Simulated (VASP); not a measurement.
# W2Se (R-3m) in VASP: single point with PBE

Aim: the single point of W2Se with PBE.

Everything below comes from runs of VASP 6.6.1. Logs are shortened: lines on timing, memory, paths and dates and some standing lists are left out, and cuts for length are marked.

### 1 The cell of the first run

It takes space group R-3m (No. 166, trigonal). The conventional cell has a = 3.170 Å, b = 3.170 Å, c = 17.761 Å, α = 90.00°, β = 90.00°, γ = 120.00°. Within 3.4 Å of W (site symmetry 3m) lie 9 W at 2.61 to 3.17 Å and 3 Se at 2.73 Å. Within 3.6 Å of Se (site symmetry -3m) lie 6 W at 2.73 Å and 6 Se at 3.17 Å.

The cell was generated, and may not be a known phase.

### 2 Single point, PBE, collinear spin, zero start

File INCAR:

```
SYSTEM = W2Se
PREC = Accurate
ENCUT = 500
EDIFF = 1E-6
ISMEAR = 0
SIGMA = 0.1
LREAL = .FALSE.
LASPH = .TRUE.
NELM = 200
ALGO = Normal
ISIF = 2
LWAVE = .FALSE.
LCHARG = .FALSE.
ISPIN = 2
MAGMOM = 0 0 0
LORBIT = 11
LMAXMIX = 4
GGA = PE
NBANDS = 28
GGA_COMPAT = .FALSE.
```

File KPOINTS:

```
Automatic mesh
0
G
  6 6 6
  0 0 0
```

File POSCAR:

```
W2Se
1.0
    1.5851026706      0.9151594536      5.9204759702
   -1.5851026706      0.9151594536      5.9204759702
    0.0000000000     -1.8303189072      5.9204759702
W Se
2 1
Direct
    0.7810648502      0.7810648502      0.7810648502
    0.2189351498      0.2189351498      0.2189351498
    0.0000000000      0.0000000000      0.0000000000
```

Potentials or basis: VASP PAW PBE potentials, release 64 (W_sv, Se).

Started as:

```bash
> cat potpaw_PBE.64/W_sv/POTCAR potpaw_PBE.64/Se/POTCAR > POTCAR
> mpirun -np 1 vasp_std > vasp.out
```

OUTCAR:

```text
SYSTEM = W2Se
   PREC = Accurate
   ENCUT = 500
   EDIFF = 1E-6
   ISMEAR = 0
   LREAL = .FALSE.
   LASPH = .TRUE.
   NELM = 200
   ISIF = 2
   ISPIN = 2
   LORBIT = 11
   GGA = PE

 ion  position               nearest neighbor table
   1  0.781  0.781  0.781-   2 2.61   2 2.61   2 2.61   3 2.73   3 2.73   3 2.73
   2  0.219  0.219  0.219-   1 2.61   1 2.61   1 2.61   3 2.73   3 2.73   3 2.73
   3  0.000  0.000  0.000-   1 2.73   1 2.73   2 2.73   2 2.73   1 2.73   2 2.73

  LATTYP: Found a trigonal (rhomboedric) cell.
 ALAT       =     6.1969430379
 COS(alpha) =     0.8691451624

  Lattice vectors:

 A1 = (   1.5851026706,   0.9151594536,   5.9204759702)
 A2 = (  -1.5851026706,   0.9151594536,   5.9204759702)
 A3 = (   0.0000000000,  -1.8303189072,   5.9204759702)

Analysis of symmetry for initial positions (statically):
=====================================================================
 Subroutine PRICEL returns:
 Original cell was already a primitive cell.

 Routine SETGRP: Setting up the symmetry group for a
 trigonal (rhombohedral) supercell.

 Subroutine GETGRP returns: Found 12 space group operations
 (whereof 12 operations were pure point group operations)
 out of a pool of 12 trial point group operations.

The static configuration has the point symmetry D_3d.

Analysis of symmetry for dynamics (positions and initial velocities):
=====================================================================
 Subroutine PRICEL returns:
 Original cell was already a primitive cell.

 Routine SETGRP: Setting up the symmetry group for a
 trigonal (rhombohedral) supercell.

 Subroutine GETGRP returns: Found 12 space group operations
 (whereof 12 operations were pure point group operations)
 out of a pool of 12 trial point group operations.

The dynamic configuration has the point symmetry D_3d.

Analysis of structural, dynamic, and magnetic symmetry:
=====================================================================
 Subroutine PRICEL returns:
 Original cell was already a primitive cell.

 Routine SETGRP: Setting up the symmetry group for a
 trigonal (rhombohedral) supercell.

 Subroutine GETGRP returns: Found 12 space group operations
 (whereof 12 operations were pure point group operations)
 out of a pool of 12 trial point group operations.

The overall configuration has the point symmetry D_3d.

 Subroutine INISYM returns: Found 12 space group operations
 (whereof 12 operations are pure point group operations),
 and found     1 'primitive' translations

----------------------------------------------------------------------------------------

                                     Primitive cell

  volume of cell :      51.5302

  direct lattice vectors                    reciprocal lattice vectors
     1.585102671  0.915159454  5.920475970     0.315436980  0.182117626  0.056301780
    -1.585102671  0.915159454  5.920475970    -0.315436980  0.182117626  0.056301780
     0.000000000 -1.830318907  5.920475970     0.000000000 -0.364235251  0.056301780

  length of vectors
     6.196943038  6.196943038  6.196943038     0.368560997  0.368560997  0.368560997

  position of ions in fractional coordinates (direct lattice)
     0.781064850  0.781064850  0.781064850
     0.218935150  0.218935150  0.218935150
     0.000000000  0.000000000  0.000000000

  ion indices of the primitive-cell ions
   primitive index   ion index
                 1           1
                 2           2
                 3           3

----------------------------------------------------------------------------------------

 KPOINTS: Automatic mesh

Automatic generation of k-mesh.
 Grid dimensions read from file:
 generate k-points for:    6    6    6

 Generating k-lattice:

  Cartesian coordinates                     Fractional coordinates (reciprocal lattice)
     0.052572830  0.030352938  0.009383630     0.166666667  0.000000000 -0.000000000
    -0.052572830  0.030352938  0.009383630     0.000000000  0.166666667 -0.000000000
     0.000000000 -0.060705875  0.009383630    -0.000000000 -0.000000000  0.166666667

  Length of vectors
     0.061426833  0.061426833  0.061426833

  Shift w.r.t. Gamma in fractional coordinates (k-lattice)
     0.000000000  0.000000000  0.000000000

 Subroutine IBZKPT returns following result:
 ===========================================

 Found     32 irreducible k-points:

 Following reciprocal coordinates:
            Coordinates               Weight
  0.000000  0.000000  0.000000      1.000000
  0.166667 -0.000000 -0.000000      6.000000
  0.333333 -0.000000  0.000000      6.000000
  0.500000 -0.000000  0.000000      3.000000
  0.166667  0.166667 -0.000000      6.000000
  0.333333  0.166667  0.000000     12.000000
[... 16 lines left out ...]
  0.500000  0.500000  0.166667      6.000000
 -0.333333  0.500000  0.166667     12.000000
 [... further k-points ...]
   k-points           NKPTS =     32   k-points in BZ     NKDIM =     32   number of bands    NBANDS=     28
   number of dos      NEDOS =    301   number of ions     NIONS =      3
   total plane-waves  NPLWV = 110592
   dimension x,y,z NGX =    48 NGY =   48 NGZ =   48
   dimension x,y,z NGXF=    96 NGYF=   96 NGZF=   96
   ions per type =               2   1
   NGX,Y,Z   is equivalent  to a cutoff of  12.88, 12.88, 12.88 a.u.
   NGXF,Y,Z  is equivalent  to a cutoff of  25.75, 25.75, 25.75 a.u.
 SYSTEM =  W2Se
   PREC   = accura    normal or accurate (medium, high low for compatibility)
   ISTART =      0    job   : 0-new  1-cont  2-samecut
   ICHARG =      2    charge: 1-file 2-atom 10-const
   ISPIN  =      2    spin polarized calculation?
   LNONCOLLINEAR =      F non collinear calculations
   LSORBIT =      F    spin-orbit coupling
   LASPH  =      T    aspherical Exc in radial PAW
   ENCUT  =  500.0 eV  36.75 Ry    6.06 a.u.  11.30 11.30 11.30*2*pi/ulx,y,z
   NELM   =    200;   NELMIN=  2; NELMDL= -5     # of ELM steps
   EDIFF  = 0.1E-05   stopping-criterion for ELM
   LREAL  =      F    real-space projection
   EDIFFG = 0.1E-04   stopping-criterion for IOM
   NSW    =      0    number of steps for IOM
   IBRION =     -1    ionic relax: 0-MD 1-quasi-New 2-CG
   NFREE  =      0    steps in history (QN), initial steepest desc. (CG)
   ISIF   =      2    stress and relaxation
   ISYM   =      2    0-nonsym 1-usesym 2-fastsym
   POTIM  = 0.5000    time-step for ionic-motion
   TEBEG  =    0.0;   TEEND  =   0.0 temperature during run
   PSTRESS=    0.0 pullay stress
   NELECT =      34.0000    total number of electrons
   NUPDOWN=      -1.0000    fix difference up-down
   EMIN   =  10.00;   EMAX   =-10.00  energy-range for DOS
   EFERMI =   0.00;   METHOD = LEGACY
   ISMEAR =     0;   SIGMA  =   0.10  broadening in eV -4-tet -1-fermi 0-gaus
   EFERMI_NEDOS =   21; number of points for ismear=-14 and -15
   IALGO  =     38    algorithm
   IMIX   =      4    mixing-type and parameters
     AMIX     =   0.40;   BMIX     =  1.00
     AMIX_MAG =   1.60;   BMIX_MAG =  1.00
  volume/ion in A,a.u.               =      17.18       115.91
  Fermi-wavevector in a.u.,A,eV,Ry     =   1.425215  2.693266 27.636677  2.031238
  Thomas-Fermi vector in A             =   2.545623
   LORBIT       =     11    0 simple, 1 ext, 2 COOP (PROOUT), +10 PAW based schemes
   GGA     = PE    functional components
   LHFCALC =     F    Hartree Fock is set to
   AEXX    =    0.0000 exact exchange contribution
   IVDW    =     0    specifies the selected vdW correction
   LEPSILON=     F    determine dielectric tensor
   LRPA    =     F    only Hartree local field effects (RPA)
 spin polarized calculation
 Gauss-broadening in eV      SIGMA  =   0.10
  energy-cutoff  :      500.00
  volume of cell :       51.53
 maximum number of plane-waves:      1321
 NGX is ok and might be reduce to    48

 number of electron      34.0000003 magnetization       0.0000010

 number of electron      34.0000003 magnetization      -0.0000003

 Free energy of the ion-electron system (eV)
  ---------------------------------------------------
  ext. energy  EPLUGINS =         0.00000000
  ---------------------------------------------------
  free energy    TOTEN  =       -28.16952565 eV

  energy without entropy =      -28.15468292  energy(sigma->0) =      -28.16210429

 E-fermi :   9.5872     XC(G=0): -12.5092

 val. band max:        9.5848682404   @ k =  -0.3333   0.3333   0.0000
 cond. band min:       9.5950173143   @ k =  -0.3333   0.5000   0.3333
 fundamental gap:      0.0101490739
 Fermi energy:         9.5872413429

 spin component 1

 k-point     1 :       0.0000    0.0000    0.0000
  band No.  band energies     occupation
      1     -64.6353      1.00000
      2     -64.4778      1.00000
      3     -29.2759      1.00000
      4     -28.7727      1.00000
      5     -28.7727      1.00000
      6     -28.4529      1.00000
[... 20 lines left out ...]
     27      19.7721      0.00000
[... 691 lines left out ...]
      6     -28.5173      1.00000
[... 20 lines left out ...]
     27      18.5464      0.00000
     28      20.0337      0.00000

 [... further k-points ...]

 spin component 2

 k-point     1 :       0.0000    0.0000    0.0000
  band No.  band energies     occupation
      1     -64.6353      1.00000
      2     -64.4778      1.00000
      3     -29.2759      1.00000
      4     -28.7727      1.00000
      5     -28.7727      1.00000
      6     -28.4529      1.00000
[... 20 lines left out ...]
     27      19.7721      0.00000
[... 691 lines left out ...]
      6     -28.5173      1.00000
[... 20 lines left out ...]
     27      18.5464      0.00000
     28      20.0337      0.00000

 [... further k-points ...]

------------------------ aborting loop because EDIFF is reached ----------------------------------------

  FORCE on cell =-STRESS in cart. coord.  units (eV):
  Direction    XX          YY          ZZ          XY          YZ          ZX
  --------------------------------------------------------------------------------------
  -------------------------------------------------------------------------------------
  Total        0.1998617      0.1998617      0.3373131      0.0000000      0.0000000      0.0000000
  in kB        6.2140992      6.2140992     10.4877345      0.0000000      0.0000000      0.0000000
  external PRESSURE =       7.6386443 kB  Pullay stress =       0.0000000 kB

 VOLUME and BASIS-vectors are now :
 -----------------------------------------------------------------------------
  energy-cutoff  :      500.00
  volume of cell :       51.53
      direct lattice vectors                 reciprocal lattice vectors
     1.585102671  0.915159454  5.920475970     0.315436980  0.182117626  0.056301780
    -1.585102671  0.915159454  5.920475970    -0.315436980  0.182117626  0.056301780
     0.000000000 -1.830318907  5.920475970     0.000000000 -0.364235251  0.056301780

 POSITION                                       TOTAL-FORCE (eV/Angst)
 -----------------------------------------------------------------------------------
      0.00000      0.00000     13.87283         0.000000      0.000000      0.056798
      0.00000      0.00000      3.88860         0.000000     -0.000000     -0.056798
      0.00000      0.00000      0.00000         0.000000      0.000000      0.000000
 -----------------------------------------------------------------------------------
    total drift:                               -0.000000      0.000000      0.000000

  FREE ENERGIE OF THE ION-ELECTRON SYSTEM (eV)
  ---------------------------------------------------
  free  energy   TOTEN  =       -28.1695256490 eV

  energy  without entropy=      -28.1546829247  energy(sigma->0) =      -28.16210429

 total charge

# of ion       s       p       d       tot
------------------------------------------
    1        2.390   6.240   3.381  12.011
    2        2.390   6.240   3.381  12.011
    3        1.459   2.355   0.091   3.904
--------------------------------------------------
tot          6.239  14.835   6.853  27.926

 magnetization (x)

# of ion       s       p       d       tot
------------------------------------------
    1       -0.000  -0.000   0.000   0.000
    2       -0.000  -0.000   0.000   0.000
    3       -0.000  -0.000  -0.000  -0.000
--------------------------------------------------
tot         -0.000  -0.000   0.000   0.000
```

Run time: 3.9 min. Hardware: 1 thread of Intel Xeon (Emerald Rapids), shared host; peak memory 0.42 GiB.

Results:

- Free energy: -28.1695 eV
- Pressure: 0.8 GPa
- Largest force: 0.057 eV/Å
- Band gap on the k mesh: zero (filled and empty bands overlap)
- Net moment: 0.00 μB per cell
- Valence electrons inside the program's atomic spheres: W 12.01; Se 3.90

Forces on the atoms (eV/Å):
```
W    0.000  0.000  0.057
W    0.000  0.000 -0.057
Se   0.000  0.000  0.000
```

Levels at points of the mesh, in eV from the Fermi level:
Spin up:
```
           k point  band 14  band 15  band 16  band 17  band 18  band 19  band 20  band 21
(0.00, 0.00, 0.00)    -2.46    -1.88    -1.88     1.15     1.22     1.22     1.27     1.27
(0.50, 0.00, 0.00)    -2.40    -2.29    -1.72    -0.09     0.92     2.37     3.19     3.20
(0.50, 0.50, 0.00)    -3.09    -2.38    -0.40     0.44     0.78     1.75     2.55     3.53
(0.50, 0.50, 0.50)    -1.85    -1.79    -1.79    -0.94    -0.94     1.25     2.73     2.73
```
Spin down:
```
           k point  band 13  band 14  band 15  band 16  band 17  band 18  band 19  band 20  band 21  band 22
(0.00, 0.00, 0.00)    -2.46    -2.46    -1.88    -1.88     1.15     1.22     1.22     1.27     1.27     3.55
(0.50, 0.00, 0.00)    -3.51    -2.40    -2.29    -1.72    -0.09     0.92     2.37     3.19     3.20     3.89
(0.50, 0.50, 0.00)    -3.23    -3.09    -2.38    -0.40     0.44     0.78     1.75     2.55     3.53     3.67
(0.50, 0.50, 0.50)    -1.85    -1.85    -1.79    -1.79    -0.94    -0.94     1.25     2.73     2.73     3.62
```

Caveat: the k points lie up to 0.39 Å⁻¹ apart, too coarse for converged energies and pressures of a metal; spin-orbit coupling is left out, which moves the levels of the heavy elements.
